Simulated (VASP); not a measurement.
# Cd47Se48 (a cell with a defect) in VASP: a series of runs, part 2 of 2

VASP 6.6.1. The steps go on from the part before.

**3. Single point, PBEsol**

The input, INCAR:

```
ALGO = Normal
EDIFF = 1E-6
ENCUT = 400
GGA = PS
GGA_COMPAT = F
ISIF = 2
ISMEAR = -1
ISYM = -1
KPAR = 1
LASPH = T
LCHARG = F
LREAL = Auto
LWAVE = F
NBANDS = 479
NELECT = 854.0
NELM = 120
PREC = Accurate
SIGMA = 0.05
```

The input, KPOINTS:

```
explicit points
1
Reciprocal
  0.25000000   0.25000000   0.25000000 1
```

The input, POSCAR:

```
Cd47Se48
1.0
   12.9066740000      0.0000000000      0.0000000000
    0.0000000000     14.9033430000      0.0000000000
    0.0000000000      0.0000000000     14.0415350000
Cd Se
47 48
Direct
    0.0003010000      0.1676200000      0.0005900000
    0.0004780000      0.1681530000      0.4981530000
    0.3344390000      0.1682730000      0.0010250000
    0.3336690000      0.1775950000      0.4961490000
    0.1681480000      0.4165360000      0.0010460000
    0.1766270000      0.4111890000      0.4961110000
    0.0000670000      0.6652480000      0.0000330000
    0.0000540000      0.6640740000      0.4995310000
    0.6660800000      0.1680720000      0.0007810000
    0.6670880000      0.1773880000      0.4960940000
    0.5000130000      0.4166230000      0.0033890000
    0.3343730000      0.6652200000      0.0007750000
    0.3438560000      0.6610470000      0.4960420000
    0.1673140000      0.9168640000      0.0004790000
    0.1677680000      0.9166520000      0.5000020000
    0.8320630000      0.4162470000      0.0008100000
    0.8238230000      0.4112910000      0.4961820000
    0.6659110000      0.6649940000      0.0009160000
    0.6562650000      0.6614590000      0.4960110000
    0.5003120000      0.9172860000      0.0001700000
    0.5002100000      0.9179450000      0.4988930000
    0.8330760000      0.9169280000      0.0003140000
    0.8327550000      0.9166510000      0.5000740000
    0.1682310000      0.0846920000      0.2512470000
    0.1687820000      0.0851560000      0.7493260000
    0.0001930000      0.3351940000      0.2519390000
    0.0001070000      0.3348680000      0.7485540000
    0.5002470000      0.0845660000      0.2528830000
    0.5001740000      0.0858310000      0.7467830000
    0.3351930000      0.3348540000      0.2620200000
    0.3435940000      0.3390490000      0.7468790000
    0.1677360000      0.5827080000      0.2527220000
    0.1687760000      0.5817360000      0.7464850000
    0.0001320000      0.8326880000      0.2504900000
    0.0001420000      0.8329750000      0.7496480000
    0.8325110000      0.0845240000      0.2513420000
    0.8319060000      0.0851880000      0.7491840000
    0.6657110000      0.3342140000      0.2619990000
    0.6565270000      0.3388490000      0.7468430000
    0.5001230000      0.5819180000      0.2618330000
    0.5000180000      0.5729700000      0.7465590000
    0.3339380000      0.8320350000      0.2510280000
    0.3341890000      0.8312960000      0.7490590000
    0.8324960000      0.5825490000      0.2526560000
    0.8312060000      0.5817780000      0.7465390000
    0.6663680000      0.8321490000      0.2508840000
    0.6660610000      0.8313390000      0.7491020000
    0.0003640000      0.1673110000      0.1888510000
    0.0003900000      0.1667480000      0.6874830000
    0.3342320000      0.1690250000      0.1889040000
    0.3333550000      0.1691440000      0.6866030000
    0.1687980000      0.4158760000      0.1889200000
    0.1683170000      0.4150360000      0.6866710000
    0.0001270000      0.6657180000      0.1883530000
    0.0000140000      0.6661570000      0.6882960000
    0.6665530000      0.1686410000      0.1887920000
    0.6672150000      0.1690160000      0.6866300000
    0.5005030000      0.4167600000      0.1895130000
    0.5001200000      0.4166580000      0.6675740000
    0.3350840000      0.6654560000      0.1887040000
    0.3355950000      0.6657500000      0.6865520000
    0.1672140000      0.9170520000      0.1887780000
    0.1672930000      0.9170720000      0.6886790000
    0.8318030000      0.4158560000      0.1887240000
    0.8317910000      0.4149150000      0.6867550000
    0.6652430000      0.6654950000      0.1888230000
    0.6644830000      0.6657510000      0.6865410000
    0.5001720000      0.9174530000      0.1884360000
    0.5001780000      0.9172080000      0.6879190000
    0.8333210000      0.9170090000      0.1886110000
    0.8331200000      0.9169900000      0.6886800000
    0.1687450000      0.0841600000      0.4392670000
    0.1672430000      0.0837850000      0.9382580000
    0.0003060000      0.3357550000      0.4396060000
    0.0001170000      0.3341270000      0.9378000000
    0.5001780000      0.0851480000      0.4401360000
    0.5001380000      0.0836990000      0.9365500000
    0.3521110000      0.3431520000      0.4452060000
    0.3341450000      0.3339460000      0.9363260000
    0.1682950000      0.5826370000      0.4399450000
    0.1671080000      0.5830800000      0.9364160000
    0.0001800000      0.8327660000      0.4387940000
    0.0001050000      0.8330230000      0.9384500000
    0.8320240000      0.0840650000      0.4392950000
    0.8332180000      0.0838130000      0.9381500000
    0.6485900000      0.3428000000      0.4451190000
    0.6657650000      0.3338170000      0.9362620000
    0.5000720000      0.5645360000      0.4449130000
    0.4999950000      0.5823970000      0.9360880000
    0.3338550000      0.8314930000      0.4390150000
    0.3336000000      0.8327560000      0.9380500000
    0.8315890000      0.5825690000      0.4399290000
    0.8329710000      0.5829900000      0.9364440000
    0.6664780000      0.8316550000      0.4388690000
    0.6666440000      0.8326310000      0.9380880000
```

Potentials or basis: VASP PAW PBE potentials, release 64 (Cd, Se).

On the command line:

```bash
cat potpaw_PBE.64/Cd/POTCAR potpaw_PBE.64/Se/POTCAR > POTCAR
mpirun -np 4 vasp_std > vasp.out
```

Run time: 12 min. Hardware: 4 MPI ranks of Intel Xeon Platinum 8259CL at 2.50GHz (Skylake/Cascade Lake), shared host; peak memory 0.68 GiB.

Results (log left out):

```yaml
Free_energy: -290.5337 eV
Largest_force: 0.039 eV/Å
```

Forces on the atoms (eV/Å):
```
Cd   0.000 -0.002  0.004
Cd  -0.003 -0.004  0.003
Cd   0.000  0.002 -0.005
Cd  -0.001 -0.008 -0.002
Cd   0.000 -0.008 -0.002
Cd  -0.009  0.011  0.000
Cd   0.002 -0.004  0.001
Cd  -0.004  0.003 -0.002
Cd   0.001  0.008  0.004
Cd   0.003 -0.010 -0.002
Cd   0.005  0.001  0.004
Cd   0.004  0.000  0.003
Cd  -0.002  0.009  0.000
Cd   0.000  0.000  0.002
Cd   0.007  0.003  0.001
Cd  -0.003 -0.001 -0.001
Cd   0.019 -0.001 -0.002
Cd  -0.009  0.005  0.000
Cd   0.005 -0.002  0.002
Cd  -0.005  0.005  0.000
Cd   0.000  0.001  0.002
Cd  -0.001 -0.002  0.003
Cd  -0.007  0.000 -0.002
Cd   0.003 -0.004  0.004
Cd  -0.004  0.002  0.002
Cd   0.002 -0.003 -0.005
Cd  -0.002  0.001  0.003
Cd   0.000  0.004 -0.006
Cd   0.001 -0.008  0.005
Cd  -0.007 -0.012 -0.004
Cd  -0.003 -0.002  0.007
Cd  -0.001 -0.002 -0.011
Cd   0.000  0.008  0.014
Cd   0.004  0.001  0.004
Cd   0.004 -0.001  0.000
Cd  -0.003 -0.001  0.002
Cd   0.002 -0.004  0.002
Cd   0.006  0.002  0.000
Cd   0.001 -0.002  0.003
Cd   0.001  0.005 -0.005
Cd  -0.004  0.004  0.012
Cd   0.002  0.001  0.001
Cd  -0.001  0.000  0.002
Cd  -0.001  0.002 -0.005
Cd  -0.003 -0.001  0.010
Cd   0.001  0.002  0.001
Cd  -0.002 -0.003  0.002
Se   0.002 -0.001 -0.002
Se   0.000 -0.004 -0.003
Se   0.004  0.003  0.003
Se  -0.001  0.000  0.005
Se   0.004 -0.002  0.001
Se  -0.001 -0.015 -0.001
Se  -0.002 -0.004 -0.003
Se   0.001 -0.001  0.004
Se  -0.002 -0.004 -0.004
Se   0.010 -0.003 -0.001
Se   0.003  0.007 -0.025
Se   0.001  0.005 -0.038
Se   0.009 -0.002  0.002
Se   0.009  0.007  0.003
Se  -0.007  0.011  0.000
Se  -0.004  0.007  0.000
Se  -0.009 -0.009  0.003
Se  -0.003 -0.008 -0.002
Se  -0.007 -0.002 -0.002
Se  -0.005  0.009  0.000
Se  -0.004  0.010 -0.003
Se  -0.003  0.018  0.004
Se  -0.002  0.014  0.000
Se   0.001  0.017  0.002
Se   0.006  0.002 -0.009
Se   0.001 -0.003 -0.003
Se  -0.010 -0.001 -0.007
Se   0.003  0.006 -0.002
Se   0.000 -0.001  0.002
Se  -0.004 -0.011  0.000
Se   0.030  0.015  0.020
Se   0.001  0.001 -0.005
Se  -0.007 -0.012  0.008
Se  -0.012 -0.005 -0.006
Se   0.001  0.006  0.000
Se   0.001  0.005 -0.004
Se  -0.002  0.007 -0.001
Se   0.002 -0.004 -0.005
Se  -0.032  0.015  0.017
Se  -0.003  0.000 -0.001
Se   0.000 -0.036  0.008
Se   0.002 -0.014  0.005
Se   0.006 -0.003 -0.001
Se   0.003  0.001 -0.005
Se   0.004 -0.002  0.006
Se   0.011 -0.013 -0.007
Se  -0.002  0.000 -0.003
Se   0.004 -0.003 -0.003
```

Levels at points of the mesh, in eV from the Fermi level:
```csv
k point,band 423,band 424,band 425,band 426,band 427,band 428,band 429,band 430,band 431,band 432
"(0.25, 0.25, 0.25)",-1.10,-1.05,-0.94,-0.82,-0.76,0.74,1.52,1.62,1.66,1.77
```

Caveat: the cell carries a net charge on a neutralising background, which shifts energy and pressure; the cell is charged against a uniform background, so pressure and absolute levels hang on convention; the PAW data sets were made with another functional, which shifts forces and pressure a little.
